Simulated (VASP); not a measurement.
Write the native input for VASP 6.6.1 that does the following.

| Item | Value |
| --- | --- |
| Task | single point |
| Functional | PBEsol |
| Potentials or basis | VASP PAW PBE potentials, release 64 (Al, Ga_d, N) |
| Cutoff | 520 eV |
| k mesh | 6 × 8 × 6 |
| Occupations | gaussian, width 0.05 eV |
| Spin | no spin polarisation |
| Dipole correction | no |
| Further INCAR settings | ALGO = Normal; EDIFF = 1e-06; NBANDS = 41 |

The structure of AlGa3N4 lies in POSCAR:

```
AlGa3N4
1.0
    5.1423512025      0.0000000000      0.0001215039
    0.0000000000      3.1649848011      0.0000000000
   -0.0035856884      0.0000000000      5.4784941380
Al Ga N
1 3 4
Direct
    0.0006034235      0.5000000000      0.6673576246
    0.4991167026      0.5000000000      0.3349195796
    0.4990273840      0.0000000000      0.8315570006
    0.9689228164      0.0502684960      0.1661812146
    0.1196687536      0.5000000000      0.3400974151
    0.1176459797      0.0000000000      0.8263760593
    0.6204436392      0.0000000000      0.1662162869
    0.6312323461      0.5000000000      0.6672965055
```

This cell differs from its parent crystal: atom 4 (Ga) moved -0.225 Å along Cartesian [1 -1 0].

These files were run (other wordings do the same):

INCAR

```
PREC     = Accurate       # precision mode
ENCUT    = 520            # plane-wave cutoff, eV
EDIFF    = 1E-6           # SCF threshold, eV
ISMEAR   = 0              # smearing method
SIGMA    = 0.05           # smearing width, eV
LREAL    = F              # projectors in reciprocal space
LASPH    = T              # aspherical terms in the spheres
NELM     = 100            # most SCF steps
ALGO     = Normal         # electronic algorithm
ISIF     = 2              # what is computed and relaxed
LWAVE    = F              # write WAVECAR
LCHARG   = T              # write CHGCAR
GGA      = PS             # functional
LELF     = T              # ELF
LVHAR    = T            
NBANDS   = 41             # bands
```

KPOINTS

```
regular mesh
0
Gamma
  6 8 6
```

Potentials or basis: VASP PAW PBE potentials, release 64 (Al, Ga_d, N).

Launch:

```sh
$ cat potpaw_PBE.64/Al/POTCAR potpaw_PBE.64/Ga_d/POTCAR potpaw_PBE.64/N/POTCAR > POTCAR
$ mpirun -np 1 vasp_std > vasp.out
```

Results of the run:

```yaml
Pressure: 1.4 GPa
Largest_force: 3.680 eV/Å
Band_gap_on_the_k_mesh: 2.18 eV
```

Caveat: the cell differs from its parent crystal (atom 4 (Ga) moved -0.225 Å along Cartesian [1 -1 0]); the stress differs along the axes, from -1 to 5 GPa; the PAW data sets were made with another functional, which shifts forces and pressure a little.

It used 490 s of CPU time on 1 thread of Intel(R) Xeon(R) Processor (Emerald Rapids) (shared host).
